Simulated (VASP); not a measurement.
# TiPt3 (P4/mmm) in VASP: single point with PBEsol

Aim: the single point of TiPt3 with PBEsol.

All numbers are computed with VASP 6.6.1; they aren't measurements. Logs are shortened: lines on timing, memory, paths and dates and some standing lists are left out, and cuts for length are marked.

**1. The cell of the first run**

It takes space group P4/mmm (No. 123, tetragonal). Conventional cell: a = 3.724 Å, b = 3.724 Å, c = 4.005 Å, α = 90.00°, β = 90.00°, γ = 90.00°. Ti (site symmetry 4/mmm) has 12 Pt at 2.63 to 2.73 Å within 3.5 Å. Pt (site symmetry mmm) has 8 Pt at 2.63 to 2.73 Å and 4 Ti at 2.73 Å within 3.5 Å. Pt (site symmetry 4/mmm) has 4 Ti at 2.63 Å and 8 Pt at 2.73 Å within 3.5 Å.

**2. Single point, PBEsol (biaxial strain in the a-b plane: -4.5 %)**

INCAR

```
PREC     = Accurate       # precision mode
ENCUT    = 550            # plane-wave cutoff, eV
EDIFF    = 1E-6           # SCF threshold, eV
ISMEAR   = 0              # smearing method
SIGMA    = 0.1            # smearing width, eV
LREAL    = F              # projectors in reciprocal space
LASPH    = T              # aspherical terms in the spheres
NELM     = 300            # most SCF steps
ALGO     = All            # electronic algorithm
ISIF     = 2              # what is computed and relaxed
LWAVE    = F              # write WAVECAR
LCHARG   = T              # write CHGCAR
GGA      = PS             # functional
LVHAR    = T            
NBANDS   = 29             # bands
GGA_COMPAT= F            
ISEARCH  = 1            
KPAR     = 4
```

KPOINTS

```
Automatic mesh
0
Gamma
  14 14 14
```

POSCAR

```
TiPt3
1.0
    3.7238828076      0.0000000000      0.0000000000
    0.0000000000      3.7238828076      0.0000000000
    0.0000000000      0.0000000000      4.0046362758
Ti Pt
1 3
Direct
    0.0000000000      0.0000000000      0.0000000000
    0.0000000000      0.5000000000      0.5000000000
    0.5000000000      0.0000000000      0.5000000000
    0.5000000000      0.5000000000      0.0000000000
```

Potentials or basis: VASP PAW PBE potentials, release 64 (Ti_sv, Pt).

Command:

```sh
$ cat potpaw_PBE.64/Ti_sv/POTCAR potpaw_PBE.64/Pt/POTCAR > POTCAR
$ mpirun -np 4 vasp_std > vasp.out
```

OUTCAR:

```text
PREC = Accurate
   ENCUT = 550
   EDIFF = 1E-6
   ISMEAR = 0
   LREAL = F
   LASPH = T
   NELM = 300
   ISIF = 2
   GGA = PS

 ion  position               nearest neighbor table
   1  0.000  0.000  0.000-   4 2.63   4 2.63   4 2.63   4 2.63   3 2.73   2 2.73   3 2.73   2 2.73
                             3 2.73   2 2.73   3 2.73   2 2.73
   2  0.000  0.500  0.500-   3 2.63   3 2.63   3 2.63   3 2.63   4 2.73   1 2.73   1 2.73   1 2.73
                             4 2.73   4 2.73   4 2.73   1 2.73
   3  0.500  0.000  0.500-   2 2.63   2 2.63   2 2.63   2 2.63   4 2.73   1 2.73   4 2.73   4 2.73
                             1 2.73   4 2.73   1 2.73   1 2.73
   4  0.500  0.500  0.000-   1 2.63   1 2.63   1 2.63   1 2.63   3 2.73   2 2.73   3 2.73   3 2.73
                             3 2.73   2 2.73   2 2.73   2 2.73

  LATTYP: Found a simple tetragonal cell.
 ALAT       =     3.7238828076
 C/A-ratio  =     1.0753926702

  Lattice vectors:

 A1 = (   3.7238828076,   0.0000000000,   0.0000000000)
 A2 = (   0.0000000000,   3.7238828076,   0.0000000000)
 A3 = (   0.0000000000,   0.0000000000,   4.0046362758)

Analysis of symmetry for initial positions (statically):
=====================================================================
 Subroutine PRICEL returns:
 Original cell was already a primitive cell.

 Routine SETGRP: Setting up the symmetry group for a
 simple tetragonal supercell.

 Subroutine GETGRP returns: Found 16 space group operations
 (whereof 16 operations were pure point group operations)
 out of a pool of 16 trial point group operations.

The static configuration has the point symmetry D_4h.

Analysis of symmetry for dynamics (positions and initial velocities):
=====================================================================
 Subroutine PRICEL returns:
 Original cell was already a primitive cell.

 Routine SETGRP: Setting up the symmetry group for a
 simple tetragonal supercell.

 Subroutine GETGRP returns: Found 16 space group operations
 (whereof 16 operations were pure point group operations)
 out of a pool of 16 trial point group operations.

The dynamic configuration has the point symmetry D_4h.

 Subroutine INISYM returns: Found 16 space group operations
 (whereof 16 operations are pure point group operations),
 and found     1 'primitive' translations

----------------------------------------------------------------------------------------

                                     Primitive cell

  volume of cell :      55.5335

  direct lattice vectors                    reciprocal lattice vectors
     3.723882808  0.000000000  0.000000000     0.268536915  0.000000000  0.000000000
     0.000000000  3.723882808  0.000000000     0.000000000  0.268536915  0.000000000
     0.000000000  0.000000000  4.004636276     0.000000000  0.000000000  0.249710568

  length of vectors
     3.723882808  3.723882808  4.004636276     0.268536915  0.268536915  0.249710568

  position of ions in fractional coordinates (direct lattice)
     0.000000000  0.000000000  0.000000000
     0.000000000  0.500000000  0.500000000
     0.500000000  0.000000000  0.500000000
     0.500000000  0.500000000  0.000000000

  ion indices of the primitive-cell ions
   primitive index   ion index
                 1           1
                 2           2
                 3           3
                 4           4

----------------------------------------------------------------------------------------

 KPOINTS: Automatic mesh

Automatic generation of k-mesh.
 Grid dimensions read from file:
 generate k-points for:   14   14   14

 Generating k-lattice:

  Cartesian coordinates                     Fractional coordinates (reciprocal lattice)
     0.019181208  0.000000000  0.000000000     0.071428571  0.000000000  0.000000000
     0.000000000  0.019181208  0.000000000     0.000000000  0.071428571  0.000000000
     0.000000000  0.000000000  0.017836469     0.000000000  0.000000000  0.071428571

  Length of vectors
     0.019181208  0.019181208  0.017836469

  Shift w.r.t. Gamma in fractional coordinates (k-lattice)
     0.000000000  0.000000000  0.000000000

 Subroutine IBZKPT returns following result:
 ===========================================

 Found    288 irreducible k-points:

 Following reciprocal coordinates:
            Coordinates               Weight
  0.000000  0.000000  0.000000      1.000000
  0.071429  0.000000  0.000000      4.000000
  0.142857  0.000000  0.000000      4.000000
  0.214286  0.000000  0.000000      4.000000
  0.285714  0.000000  0.000000      4.000000
  0.357143  0.000000  0.000000      4.000000
[... 16 lines left out ...]
  0.285714  0.214286  0.000000      8.000000
  0.357143  0.214286  0.000000      8.000000
 [... further k-points ...]
   k-points           NKPTS =    288   k-points in BZ     NKDIM =    288   number of bands    NBANDS=     29
   number of dos      NEDOS =    301   number of ions     NIONS =      4
   total plane-waves  NPLWV =  25088
   dimension x,y,z NGX =    28 NGY =   28 NGZ =   32
   dimension x,y,z NGXF=    56 NGYF=   56 NGZF=   64
   ions per type =               1   3
   NGX,Y,Z   is equivalent  to a cutoff of  12.50, 12.50, 13.28 a.u.
   NGXF,Y,Z  is equivalent  to a cutoff of  25.00, 25.00, 26.57 a.u.
 SYSTEM =  unknown system
   PREC   = accura    normal or accurate (medium, high low for compatibility)
   ISTART =      0    job   : 0-new  1-cont  2-samecut
   ICHARG =      2    charge: 1-file 2-atom 10-const
   ISPIN  =      1    spin polarized calculation?
   LNONCOLLINEAR =      F non collinear calculations
   LSORBIT =      F    spin-orbit coupling
   LASPH  =      T    aspherical Exc in radial PAW
   ENCUT  =  550.0 eV  40.42 Ry    6.36 a.u.   7.12  7.12  7.66*2*pi/ulx,y,z
   NELM   =    300;   NELMIN=  2; NELMDL= -5     # of ELM steps
   EDIFF  = 0.1E-05   stopping-criterion for ELM
   LREAL  =      F    real-space projection
   EDIFFG = 0.1E-04   stopping-criterion for IOM
   NSW    =      0    number of steps for IOM
   IBRION =     -1    ionic relax: 0-MD 1-quasi-New 2-CG
   NFREE  =      0    steps in history (QN), initial steepest desc. (CG)
   ISIF   =      2    stress and relaxation
   ISYM   =      2    0-nonsym 1-usesym 2-fastsym
   POTIM  = 0.5000    time-step for ionic-motion
   TEBEG  =    0.0;   TEEND  =   0.0 temperature during run
   PSTRESS=    0.0 pullay stress
   NELECT =      42.0000    total number of electrons
   NUPDOWN=      -1.0000    fix difference up-down
   EMIN   =  10.00;   EMAX   =-10.00  energy-range for DOS
   EFERMI =   0.00;   METHOD = LEGACY
   ISMEAR =     0;   SIGMA  =   0.10  broadening in eV -4-tet -1-fermi 0-gaus
   EFERMI_NEDOS =   21; number of points for ismear=-14 and -15
   IALGO  =     58    algorithm
   IMIX   =      4    mixing-type and parameters
     AMIX     =   0.40;   BMIX     =  1.00
     AMIX_MAG =   1.60;   BMIX_MAG =  1.00
  volume/ion in A,a.u.               =      13.88        93.69
  Fermi-wavevector in a.u.,A,eV,Ry     =   1.491556  2.818632 30.269416  2.224739
  Thomas-Fermi vector in A             =   2.604196
   LORBIT       =      0    0 simple, 1 ext, 2 COOP (PROOUT), +10 PAW based schemes
   GGA     = PS    functional components
   LHFCALC =     F    Hartree Fock is set to
   AEXX    =    0.0000 exact exchange contribution
   IVDW    =     0    specifies the selected vdW correction
   LEPSILON=     F    determine dielectric tensor
   LRPA    =     F    only Hartree local field effects (RPA)
 non-spin polarized calculation
 Gauss-broadening in eV      SIGMA  =   0.10
  energy-cutoff  :      550.00
  volume of cell :       55.53
 maximum number of plane-waves:      1664
   NGX = 15   NGY = 15   NGZ = 15

 number of electron      42.0000003 magnetization

 Free energy of the ion-electron system (eV)
  ---------------------------------------------------
  ext. energy  EPLUGINS =         0.00000000
  ---------------------------------------------------
  free energy    TOTEN  =       -32.39361361 eV

  energy without entropy =      -32.38808773  energy(sigma->0) =      -32.39085067

 E-fermi :  12.8924     XC(G=0): -13.7926

 val. band max:       12.8767028390   @ k =   0.4286   0.0000   0.0714
 cond. band min:      12.8923301243   @ k =   0.3571   0.0000   0.0714
 fundamental gap:      0.0156272853
 Fermi energy:        12.8923654774

 k-point     1 :       0.0000    0.0000    0.0000
  band No.  band energies     occupation
      1     -44.9798      2.00000
      2     -21.3328      2.00000
      3     -21.3221      2.00000
      4     -21.3221      2.00000
      5       1.9612      2.00000
      6       4.7345      2.00000
[... 21 lines left out ...]
     28      15.4675      0.00000
     29      21.1942      0.00000

 k-point     2 :       0.0714    0.0000    0.0000
  band No.  band energies     occupation
      1     -44.9796      2.00000
      2     -21.3331      2.00000
      3     -21.3247      2.00000
      4     -21.3227      2.00000
      5       2.0379      2.00000
      6       4.7866      2.00000
[... 21 lines left out ...]
     28      15.9897      0.00000
     29      21.1413      0.00000

 k-point     3 :       0.1429    0.0000    0.0000
  band No.  band energies     occupation
      1     -44.9791      2.00000
      2     -21.3339      2.00000
      3     -21.3318      2.00000
      4     -21.3242      2.00000
      5       2.2648      2.00000
      6       4.9381      2.00000
[... 21 lines left out ...]
     28      16.9387      0.00000
     29      20.9067      0.00000

 k-point     4 :       0.2143    0.0000    0.0000
  band No.  band energies     occupation
      1     -44.9783      2.00000
      2     -21.3421      2.00000
      3     -21.3351      2.00000
      4     -21.3264      2.00000
      5       2.6303      2.00000
      6       5.1717      2.00000
[... 597 lines left out ...]
     28      18.4241      0.00000
     29      20.0724      0.00000

 k-point    23 :       0.2857    0.2143    0.0000
  band No.  band energies     occupation
      1     -44.9767      2.00000
      2     -21.3544      2.00000
      3     -21.3386      2.00000
      4     -21.3384      2.00000
      5       3.6547      2.00000
      6       5.8328      2.00000
[... 21 lines left out ...]
     28      19.2864      0.00000
     29      19.6565      0.00000

 k-point    24 :       0.3571    0.2143    0.0000
  band No.  band energies     occupation
      1     -44.9762      2.00000
      2     -21.3605      2.00000
      3     -21.3405      2.00000
      4     -21.3395      2.00000
      5       4.1566      2.00000
      6       6.0777      2.00000
[... 21 lines left out ...]
     28      19.3628      0.00000
     29      20.1980      0.00000

 [... further k-points ...]
[... 5 lines left out ...]
  --------------------------------------------------------------------------------------
  -------------------------------------------------------------------------------------
  Total        9.4446131      9.4446131      3.1304655      0.0000000      0.0000000      0.0000000
  in kB      272.4831609    272.4831609     90.3159431      0.0000000      0.0000000      0.0000000
  external PRESSURE =     211.7607549 kB  Pullay stress =       0.0000000 kB

 VOLUME and BASIS-vectors are now :
 -----------------------------------------------------------------------------
  energy-cutoff  :      550.00
  volume of cell :       55.53
      direct lattice vectors                 reciprocal lattice vectors
     3.723882808  0.000000000  0.000000000     0.268536915  0.000000000  0.000000000
     0.000000000  3.723882808  0.000000000     0.000000000  0.268536915  0.000000000
     0.000000000  0.000000000  4.004636276     0.000000000  0.000000000  0.249710568

 POSITION                                       TOTAL-FORCE (eV/Angst)
 -----------------------------------------------------------------------------------
      0.00000      0.00000      0.00000         0.000000      0.000000      0.000000
      0.00000      1.86194      2.00232         0.000000      0.000000      0.000000
      1.86194      0.00000      2.00232         0.000000      0.000000      0.000000
      1.86194      1.86194      0.00000         0.000000      0.000000      0.000000
 -----------------------------------------------------------------------------------
    total drift:                                0.000000      0.000000      0.000000

  FREE ENERGIE OF THE ION-ELECTRON SYSTEM (eV)
  ---------------------------------------------------
  free  energy   TOTEN  =       -32.3936136079 eV

  energy  without entropy=      -32.3880905569  energy(sigma->0) =      -32.39085208
```

It took 72 s on 4 MPI ranks of Intel Xeon 6975P-C (Granite Rapids), shared host; peak memory 0.94 GiB.

Results:

| Item | Value |
| --- | --- |
| Free energy | -32.3936 eV |
| Pressure | 21.2 GPa |
| Band gap on the k mesh | zero (bands 21 and 22 overlap by 1.25 eV) |

Stress tensor (GPa, compression positive):
```
27.25  0.00  0.00
 0.00 27.25  0.00
 0.00  0.00  9.03
```

Caveat: the cell differs from its parent crystal (biaxial strain in the a-b plane: -4.5 %); the stress differs along the axes, from 9 to 27 GPa; the PAW data sets were made with another functional, which shifts forces and pressure a little; spin-orbit coupling is left out, which moves the levels of the heavy elements.
